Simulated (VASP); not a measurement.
Write the native input for VASP 6.6.1 that does the following.

| Quantity | Value |
| --- | --- |
| Task | single point |
| Functional | PBE |
| Potentials or basis | VASP PAW PBE potentials, release 64 (K_sv) |
| Cutoff | 520 eV |
| k mesh | 12 × 12 × 4 |
| Occupations | gaussian, width 0.1 eV |
| Spin | no spin polarisation |
| Dipole correction | no |
| Further INCAR settings | ALGO = Fast; EDIFF = 1e-06; NBANDS = 26 |

The structure of K lies in POSCAR:

```
K
1.0
    4.7255216524      0.0000000000      0.0000000000
   -2.3627608262      4.0924217971      0.0000000000
    0.0000000000      0.0000000000     15.2651142572
K
4
Direct
    0.0000000000      0.0000000000      0.0000000000
    0.3333333333      0.6666666667      0.2500000000
    0.0000000000      0.0000000000      0.5000000000
    0.6666666667      0.3333333333      0.7500000000
```

This isn't the form of K at room conditions, which is bcc.

These files were run (other wordings do the same):

INCAR

```
ALGO = Fast
EDIFF = 1E-6
ENCUT = 520
GGA = PE
ISIF = 2
ISMEAR = 0
LASPH = T
LCHARG = F
LREAL = F
LWAVE = F
NBANDS = 26
NELM = 80
PREC = Accurate
SIGMA = 0.1
```

KPOINTS

```
k-points
0
Gamma
  12 12 4
```

Potentials or basis: VASP PAW PBE potentials, release 64 (K_sv).

Launch:

```bash
$ cat potpaw_PBE.64/K_sv/POTCAR > POTCAR
$ mpirun -np 1 vasp_std > vasp.out
```

Results of the run:

```json
{
  "Pressure": "0.0 GPa",
  "Band gap on the k mesh": "zero (bands 18 and 19 overlap by 2.31 eV)"
}
```

Run time: 5.8 min on 1 thread of AMD EPYC 9R45 96-Core Processor (Zen 5) (shared host), peak memory 0.56 GiB.
